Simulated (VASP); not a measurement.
# SiNi3 (Pm-3m) in VASP: further runs

Runs on SiNi3. Level: PBE. Tasks: single point.

All numbers are computed with VASP 6.6.1; they aren't measurements. Logs are shortened: lines on timing, memory, paths and dates and some standing lists are left out, and cuts for length are marked.

## 1. The cell of the first run

The structure is cubic, space group Pm-3m (No. 221). The conventional cell has a = 3.232 Å, b = 3.232 Å, c = 3.232 Å, α = 90.00°, β = 90.00°, γ = 90.00°. Si (site symmetry m-3m) has 12 Ni at 2.29 Å within 3.0 Å. Ni (site symmetry 4/mmm) has 4 Si at 2.29 Å and 8 Ni at 2.29 Å within 3.0 Å.

## 2. Single point, PBE (8.44 Å³/atom)

INCAR

```
SYSTEM = SiNi3
PREC = Accurate
ENCUT = 600
EDIFF = 1E-6
ISMEAR = -1
SIGMA = 0.05
LREAL = .False.
LASPH = .True.
NELM = 120
ALGO = Normal
ISIF = 2
LWAVE = .False.
LCHARG = .False.
GGA = PE
NBANDS = 25
GGA_COMPAT = .False.
```

KPOINTS

```
Automatic mesh
0
Gamma
  7 7 7
  0 0 0
```

POSCAR

```
SiNi3
1.0
    3.2323602269      0.0000000000      0.0000000000
    0.0000000000      3.2323602269      0.0000000000
    0.0000000000      0.0000000000      3.2323602269
Si Ni
1 3
Direct
    0.0000000000      0.0000000000      0.0000000000
    0.0000000000      0.5000000000      0.5000000000
    0.5000000000      0.0000000000      0.5000000000
    0.5000000000      0.5000000000      0.0000000000
```

Potentials or basis: VASP PAW PBE potentials, release 64 (Si, Ni).

On the command line:

```sh
> cat potpaw_PBE.64/Si/POTCAR potpaw_PBE.64/Ni/POTCAR > POTCAR
> mpirun -np 1 vasp_std > vasp.out
```

OUTCAR:

```text
SYSTEM = SiNi3
   PREC = Accurate
   ENCUT = 600
   EDIFF = 1E-6
   ISMEAR = -1
   LREAL = .False.
   LASPH = .True.
   NELM = 120
   ISIF = 2
   GGA = PE

 ion  position               nearest neighbor table
   1  0.000  0.000  0.000-   2 2.29   3 2.29   4 2.29   2 2.29   3 2.29   2 2.29   4 2.29   2 2.29
                             3 2.29   4 2.29   3 2.29   4 2.29
   2  0.000  0.500  0.500-   1 2.29   3 2.29   4 2.29   1 2.29   4 2.29   1 2.29   3 2.29   1 2.29
                             3 2.29   4 2.29   4 2.29   3 2.29
   3  0.500  0.000  0.500-   1 2.29   2 2.29   4 2.29   1 2.29   4 2.29   2 2.29   4 2.29   4 2.29
                             1 2.29   2 2.29   1 2.29   2 2.29
   4  0.500  0.500  0.000-   1 2.29   2 2.29   3 2.29   2 2.29   3 2.29   1 2.29   3 2.29   3 2.29
                             1 2.29   2 2.29   2 2.29   1 2.29

  LATTYP: Found a simple cubic cell.
 ALAT       =     3.2323602269

  Lattice vectors:

 A1 = (   3.2323602269,   0.0000000000,   0.0000000000)
 A2 = (   0.0000000000,   3.2323602269,   0.0000000000)
 A3 = (   0.0000000000,   0.0000000000,   3.2323602269)

Analysis of symmetry for initial positions (statically):
=====================================================================
 Subroutine PRICEL returns:
 Original cell was already a primitive cell.

 Routine SETGRP: Setting up the symmetry group for a
 simple cubic supercell.

 Subroutine GETGRP returns: Found 48 space group operations
 (whereof 48 operations were pure point group operations)
 out of a pool of 48 trial point group operations.

The static configuration has the point symmetry O_h .

Analysis of symmetry for dynamics (positions and initial velocities):
=====================================================================
 Subroutine PRICEL returns:
 Original cell was already a primitive cell.

 Routine SETGRP: Setting up the symmetry group for a
 simple cubic supercell.

 Subroutine GETGRP returns: Found 48 space group operations
 (whereof 48 operations were pure point group operations)
 out of a pool of 48 trial point group operations.

The dynamic configuration has the point symmetry O_h .

 Subroutine INISYM returns: Found 48 space group operations
 (whereof 48 operations are pure point group operations),
 and found     1 'primitive' translations

----------------------------------------------------------------------------------------

                                     Primitive cell

  volume of cell :      33.7722

  direct lattice vectors                    reciprocal lattice vectors
     3.232360227  0.000000000  0.000000000     0.309371459  0.000000000  0.000000000
     0.000000000  3.232360227  0.000000000     0.000000000  0.309371459  0.000000000
     0.000000000  0.000000000  3.232360227     0.000000000  0.000000000  0.309371459

  length of vectors
     3.232360227  3.232360227  3.232360227     0.309371459  0.309371459  0.309371459

  position of ions in fractional coordinates (direct lattice)
     0.000000000  0.000000000  0.000000000
     0.000000000  0.500000000  0.500000000
     0.500000000  0.000000000  0.500000000
     0.500000000  0.500000000  0.000000000

  ion indices of the primitive-cell ions
   primitive index   ion index
                 1           1
                 2           2
                 3           3
                 4           4

----------------------------------------------------------------------------------------

 KPOINTS: Automatic mesh

Automatic generation of k-mesh.
 Grid dimensions read from file:
 generate k-points for:    7    7    7

 Generating k-lattice:

  Cartesian coordinates                     Fractional coordinates (reciprocal lattice)
     0.044195923  0.000000000  0.000000000     0.142857143  0.000000000  0.000000000
     0.000000000  0.044195923  0.000000000     0.000000000  0.142857143  0.000000000
     0.000000000  0.000000000  0.044195923     0.000000000  0.000000000  0.142857143

  Length of vectors
     0.044195923  0.044195923  0.044195923

  Shift w.r.t. Gamma in fractional coordinates (k-lattice)
     0.000000000  0.000000000  0.000000000

 Subroutine IBZKPT returns following result:
 ===========================================

 Found     20 irreducible k-points:

 Following reciprocal coordinates:
            Coordinates               Weight
  0.000000  0.000000  0.000000      1.000000
  0.142857  0.000000  0.000000      6.000000
  0.285714  0.000000  0.000000      6.000000
  0.428571  0.000000  0.000000      6.000000
  0.142857  0.142857  0.000000     12.000000
  0.285714  0.142857  0.000000     24.000000
[... 12 lines left out ...]
  0.428571  0.428571  0.285714     24.000000
  0.428571  0.428571  0.428571      8.000000
   k-points           NKPTS =     20   k-points in BZ     NKDIM =     20   number of bands    NBANDS=     25
   number of dos      NEDOS =    301   number of ions     NIONS =      4
   total plane-waves  NPLWV =  21952
   dimension x,y,z NGX =    28 NGY =   28 NGZ =   28
   dimension x,y,z NGXF=    56 NGYF=   56 NGZF=   56
   ions per type =               1   3
   NGX,Y,Z   is equivalent  to a cutoff of  14.40, 14.40, 14.40 a.u.
   NGXF,Y,Z  is equivalent  to a cutoff of  28.80, 28.80, 28.80 a.u.
 SYSTEM =  SiNi3
   PREC   = accura    normal or accurate (medium, high low for compatibility)
   ISTART =      0    job   : 0-new  1-cont  2-samecut
   ICHARG =      2    charge: 1-file 2-atom 10-const
   ISPIN  =      1    spin polarized calculation?
   LNONCOLLINEAR =      F non collinear calculations
   LSORBIT =      F    spin-orbit coupling
   LASPH  =      T    aspherical Exc in radial PAW
   ENCUT  =  600.0 eV  44.10 Ry    6.64 a.u.   6.46  6.46  6.46*2*pi/ulx,y,z
   NELM   =    120;   NELMIN=  2; NELMDL= -5     # of ELM steps
   EDIFF  = 0.1E-05   stopping-criterion for ELM
   LREAL  =      F    real-space projection
   EDIFFG = 0.1E-04   stopping-criterion for IOM
   NSW    =      0    number of steps for IOM
   IBRION =     -1    ionic relax: 0-MD 1-quasi-New 2-CG
   NFREE  =      0    steps in history (QN), initial steepest desc. (CG)
   ISIF   =      2    stress and relaxation
   ISYM   =      2    0-nonsym 1-usesym 2-fastsym
   POTIM  = 0.5000    time-step for ionic-motion
   TEBEG  =    0.0;   TEEND  =   0.0 temperature during run
   PSTRESS=    0.0 pullay stress
   NELECT =      34.0000    total number of electrons
   NUPDOWN=      -1.0000    fix difference up-down
   EMIN   =  10.00;   EMAX   =-10.00  energy-range for DOS
   EFERMI =   0.00;   METHOD = LEGACY
   ISMEAR =    -1;   SIGMA  =   0.05  broadening in eV -4-tet -1-fermi 0-gaus
   EFERMI_NEDOS =   21; number of points for ismear=-14 and -15
   IALGO  =     38    algorithm
   IMIX   =      4    mixing-type and parameters
     AMIX     =   0.40;   BMIX     =  1.00
     AMIX_MAG =   1.60;   BMIX_MAG =  1.00
  volume/ion in A,a.u.               =       8.44        56.98
  Fermi-wavevector in a.u.,A,eV,Ry     =   1.640771  3.100608 36.628658  2.692130
  Thomas-Fermi vector in A             =   2.731354
   LORBIT       =      0    0 simple, 1 ext, 2 COOP (PROOUT), +10 PAW based schemes
   GGA     = PE    functional components
   LHFCALC =     F    Hartree Fock is set to
   AEXX    =    0.0000 exact exchange contribution
   IVDW    =     0    specifies the selected vdW correction
   LEPSILON=     F    determine dielectric tensor
   LRPA    =     F    only Hartree local field effects (RPA)
 non-spin polarized calculation
  energy-cutoff  :      600.00
  volume of cell :       33.77
 maximum number of plane-waves:      1145
 NGX is ok and might be reduce to    28

 number of electron      33.9999991 magnetization

 Free energy of the ion-electron system (eV)
  ---------------------------------------------------
  ext. energy  EPLUGINS =         0.00000000
  ---------------------------------------------------
  free energy    TOTEN  =       -21.56888021 eV

  energy without entropy =      -21.56078397  energy(sigma->0) =      -21.56483209

 E-fermi :  14.8080     XC(G=0): -14.4984

 val. band max:       14.6955927975   @ k =   0.1429   0.1429   0.1429
 cond. band min:      14.8598390286   @ k =   0.0000   0.0000   0.0000
 fundamental gap:      0.1642462311
 Fermi energy:        14.8079739347

 k-point     1 :       0.0000    0.0000    0.0000
  band No.  band energies     occupation
      1       0.7542      2.00000
      2       8.0657      2.00000
      3       9.0147      2.00000
      4       9.0147      2.00000
      5       9.7170      2.00000
      6       9.7170      2.00000
[... 17 lines left out ...]
     24      27.3495      0.00000
     25      27.3495      0.00000

 k-point     2 :       0.1429    0.0000    0.0000
  band No.  band energies     occupation
      1       1.0458      2.00000
      2       8.1528      2.00000
      3       8.7254      2.00000
      4       9.2369      2.00000
      5       9.7234      2.00000
      6       9.7234      2.00000
[... 17 lines left out ...]
     24      26.3029      0.00000
     25      26.8543      0.00000

 k-point     3 :       0.2857    0.0000    0.0000
  band No.  band energies     occupation
      1       1.8825      2.00000
      2       7.2715      2.00000
      3       8.8167      2.00000
      4       9.7094      2.00000
      5       9.7094      2.00000
      6       9.8252      2.00000
[... 17 lines left out ...]
     24      24.6841      0.00000
     25      27.5864      0.00000

 k-point     4 :       0.4286    0.0000    0.0000
  band No.  band energies     occupation
      1       3.0440      2.00000
      2       5.6998      2.00000
      3       9.2372      2.00000
      4       9.6644      2.00000
      5       9.6644      2.00000
      6      10.3395      2.00000
[... 17 lines left out ...]
     24      24.2897      0.00000
     25      28.4605      0.00000
[... 365 lines left out ...]
 k-point    18 :       0.4286    0.2857    0.2857
  band No.  band energies     occupation
      1       4.5491      2.00000
      2       7.2453      2.00000
      3       8.1820      2.00000
      4       9.4762      2.00000
      5      10.1781      2.00000
      6      10.1803      2.00000
[... 17 lines left out ...]
     24      27.3517      0.00000
     25      28.2507      0.00000

 k-point    19 :       0.4286    0.4286    0.2857
  band No.  band energies     occupation
      1       4.9650      2.00000
      2       7.7310      2.00000
      3       8.1338      2.00000
      4       9.3916      2.00000
      5       9.8280      2.00000
      6      10.4452      2.00000
[... 17 lines left out ...]
     24      28.2481      0.00000
     25      30.9261      0.00000

 k-point    20 :       0.4286    0.4286    0.4286
  band No.  band energies     occupation
      1       5.0362      2.00000
      2       8.3502      2.00000
      3       8.9480      2.00000
      4       8.9480      2.00000
      5      10.1041      2.00000
      6      10.1041      2.00000
[... 17 lines left out ...]
     24      31.5669      0.00000
     25      31.5669      0.00000

------------------------ aborting loop because EDIFF is reached ----------------------------------------

  FORCE on cell =-STRESS in cart. coord.  units (eV):
  Direction    XX          YY          ZZ          XY          YZ          ZX
  --------------------------------------------------------------------------------------
  -------------------------------------------------------------------------------------
  Total       19.3395526     19.3395526     19.3395526      0.0000000      0.0000000     -0.0000000
  in kB      917.4824000    917.4824000    917.4824000      0.0000000      0.0000000     -0.0000000
  external PRESSURE =     917.4824000 kB  Pullay stress =       0.0000000 kB

 VOLUME and BASIS-vectors are now :
 -----------------------------------------------------------------------------
  energy-cutoff  :      600.00
  volume of cell :       33.77
      direct lattice vectors                 reciprocal lattice vectors
     3.232360227  0.000000000  0.000000000     0.309371459  0.000000000  0.000000000
     0.000000000  3.232360227  0.000000000     0.000000000  0.309371459  0.000000000
     0.000000000  0.000000000  3.232360227     0.000000000  0.000000000  0.309371459

 POSITION                                       TOTAL-FORCE (eV/Angst)
 -----------------------------------------------------------------------------------
      0.00000      0.00000      0.00000         0.000000      0.000000      0.000000
      0.00000      1.61618      1.61618         0.000000      0.000000      0.000000
      1.61618      0.00000      1.61618         0.000000      0.000000      0.000000
      1.61618      1.61618      0.00000         0.000000      0.000000      0.000000
 -----------------------------------------------------------------------------------
    total drift:                                0.000000      0.000000      0.000000

  FREE ENERGIE OF THE ION-ELECTRON SYSTEM (eV)
  ---------------------------------------------------
  free  energy   TOTEN  =       -21.5688802130 eV

  energy  without entropy=      -21.5607839685  energy(sigma->0) =      -21.56483209
```

It took 23 s on 1 thread of Intel Xeon 8481C, shared host; peak memory 0.16 GiB.

What came out:

| Property | Result |
| --- | --- |
| Free energy | -21.5689 eV |
| Pressure | 91.7 GPa |
| Band gap on the k mesh | zero (bands 17 and 18 overlap by 0.26 eV) |

Caveat: the cell stands under pressure. Spin polarisation is off, so any magnetic state and its effect on volume and gap are missing.

## 3. Single point, PBE, collinear spin, ferromagnetic start (8.44 Å³/atom)

INCAR

```
ALGO     = Normal         # electronic algorithm
EDIFF    = 1E-6           # SCF threshold, eV
ENCUT    = 600            # plane-wave cutoff, eV
GGA      = PE             # functional
GGA_COMPAT= F            
ISIF     = 2              # what is computed and relaxed
ISMEAR   = -1             # smearing method
ISPIN    = 2              # spin polarisation
LASPH    = T              # aspherical terms in the spheres
LCHARG   = F              # write CHGCAR
LMAXMIX  = 4              # l up to which the mixer works
LORBIT   = 11             # projections on sites
LREAL    = F              # projectors in reciprocal space
LWAVE    = F              # write WAVECAR
MAGMOM   = 0 1.5 1.5 1.5  # initial moments
NBANDS   = 29             # bands
NELM     = 200            # most SCF steps
PREC     = Accurate       # precision mode
SIGMA    = 0.05           # smearing width, eV
```

KPOINTS

```
k-points
0
Gamma
  7 7 7
```

POSCAR is that of step 2.

Potentials or basis: VASP PAW PBE potentials, release 64 (Si, Ni).

On the command line:

```sh
> cat potpaw_PBE.64/Si/POTCAR potpaw_PBE.64/Ni/POTCAR > POTCAR
> mpirun -np 1 vasp_std > vasp.out
```

Wall time 71 s (1 thread of AMD EPYC (Zen 4), shared host); peak memory 0.16 GiB.

Results (log left out):

- Free energy: -21.5689 eV
- Pressure: 91.8 GPa
- Band gap on the k mesh: zero (filled and empty bands overlap)
- Net moment: 0.00 μB per cell
- Valence electrons inside the program's atomic spheres: Si 1.74; Ni 10.10

Levels at points of the mesh, in eV from the Fermi level:
Spin up:
```
           k point  band 14  band 15  band 16  band 17  band 18  band 19  band 20  band 21
(0.00, 0.00, 0.00)    -0.90    -0.90    -0.41     0.05     0.05     0.05     7.37     7.55
```
Spin down:
```tsv
k point	band 13	band 14	band 15	band 16	band 17	band 18	band 19	band 20	band 21	band 22
(0.00, 0.00, 0.00)	-1.18	-0.90	-0.90	-0.41	0.05	0.05	0.05	7.37	7.55	7.55
```

Caveat: the cell stands under pressure; the moments typed at the start vanished in this run.

The gap in the log of VASP goes by the Fermi energy; the results here count the filled bands.